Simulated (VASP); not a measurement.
The system is CrGaPd3.

```
CELL_PARAMETERS angstrom
4.08745 0.00000 0.00000
0.00000 4.08745 0.00000
0.00000 0.00000 4.08745
ATOMIC_POSITIONS crystal
Cr 0.50000 0.50000 0.50000
Ga 0.00000 0.00000 0.00000
Pd 0.00000 0.50000 0.50000
Pd 0.50000 0.00000 0.50000
Pd 0.50000 0.50000 0.00000
```

| Item | Value |
| --- | --- |
| Program | VASP 6.6.1 |
| Task | relaxation of cell and atoms |
| Functional | PBE |
| Potentials or basis | VASP PAW PBE potentials, release 64 (Cr_pv, Ga_d, Pd) |
| Cutoff | 600 eV |
| k mesh | 4 × 4 × 4 |
| Occupations | gaussian, width 0.1 eV |
| Spin | no spin polarisation |

At the start: pressure 74.1 GPa; volume 13.66 Å³/atom.

**Question.** How do energy, volume and symmetry change on relaxing?

**Answer.** Over 5 steps the energy falls by 924.5 meV/atom and the volume is 19.29 Å³/atom (+41.2 %); space group Pm-3m (No. 221, to 0.1 Å) before and after.

Step by step:
| step | energy change (eV) | largest force (eV/Å) | pressure (GPa) | volume (Å³) |
| --- | --- | --- | --- | --- |
| 1 | 0.0000 | 0.0000 | 74.09 | 68.29 |
| 2 | -1.0635 | 0.0000 | -12.77 | 151.66 |
| 3 | -4.5757 | 0.0000 | -2.02 | 99.09 |
| 4 | -4.6187 | 0.0000 | -1.04 | 97.77 |
| 5 | -4.6226 | 0.0000 | 0.14 | 96.45 |

Final structure:
```yaml
crystal:
  lattice:
    - [4.58596, 0.00000, 0.00000]
    - [0.00000, 4.58596, 0.00000]
    - [0.00000, 0.00000, 4.58596]
  atoms:
    - { symbol: Cr, position: [0.50000, 0.50000, 0.50000] }
    - { symbol: Ga, position: [0.00000, 0.00000, 0.00000] }
    - { symbol: Pd, position: [0.00000, 0.50000, 0.50000] }
    - { symbol: Pd, position: [0.50000, 0.00000, 0.50000] }
    - { symbol: Pd, position: [0.50000, 0.50000, 0.00000] }
```

Caveat: the k points lie up to 0.34 Å⁻¹ apart in the final cell, too coarse for converged energies and pressures of a metal; the volume moved by over 15 % at a fixed basis, so the end points are rough; the run has no spin polarisation.

Timing: the PBE cell relaxation behind this (5 atoms in its input) needed 88 s on one MPI rank of AMD EPYC 9R45 (Zen 5). Command: `mpirun -np 1 vasp_std > vasp.out`. The host was shared with other jobs, which can slow a run.
